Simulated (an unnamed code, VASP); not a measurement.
## Two plane-wave programs on GaMo

```
Ga Mo
1.0
     3.25669    0.00000    0.00000
    -1.62834    2.82037    0.00000
     0.00000    0.00000    3.17641
Ga Mo
1 1
Direct
  0.00000 0.00000 0.00000
  0.66667 0.33333 0.50000
```

Alike in both runs: task relaxation of cell and atoms; functional PBE; k mesh 6 × 6 × 6; occupations gaussian, width 0.1 eV; no spin polarisation.

|  | VASP | unnamed code |
| --- | --- | --- |
| version | VASP 6.6.1 | unnamed code |
| potentials or method | VASP PAW PBE potentials, release 64 (Ga_d, Mo_sv) | scalar-relativistic, plane waves, PAW |
| plane-wave cutoff (eV) | 600 | 420 |
| valence electrons in the cell | 27 | 27 |

|  | VASP | unnamed code | unnamed code less VASP |
| --- | --- | --- | --- |
| gap on the k mesh at the Fermi level, each at its own relaxed structure (eV) | none | none | - |
| relaxed volume (Å³/atom) | 15.64 | 15.65 | +0.013 |
| relaxed length of the cell vector where the two differ most in proportion (Å) | 4.362 | 4.370 | +0.0075 |

A gap of «none» marks a metal or a gap that the smearing closes.

The k mesh is coarse, so the values compare programs but aren't converged.

How long it took:

|  | VASP | unnamed code |
| --- | --- | --- |
| wall time | not given | 44 s |
| run on | 1 core | 1 thread |
| processor | Intel Xeon 6975P-C (Granite Rapids) | Arm Neoverse V1 |
| launch command | `mpirun -np 1 vasp_std > vasp.out` | `dft run input.yaml --threads 1 --pin off --max-ram 2560MiB --backend cpu --events-out ev --progress --plain --runs-dir out` |

Each time is that of a single run on a host shared with other jobs, which can slow it. The unnamed code's time covers its whole relaxation, of 18 steps. The unnamed code was a development build.
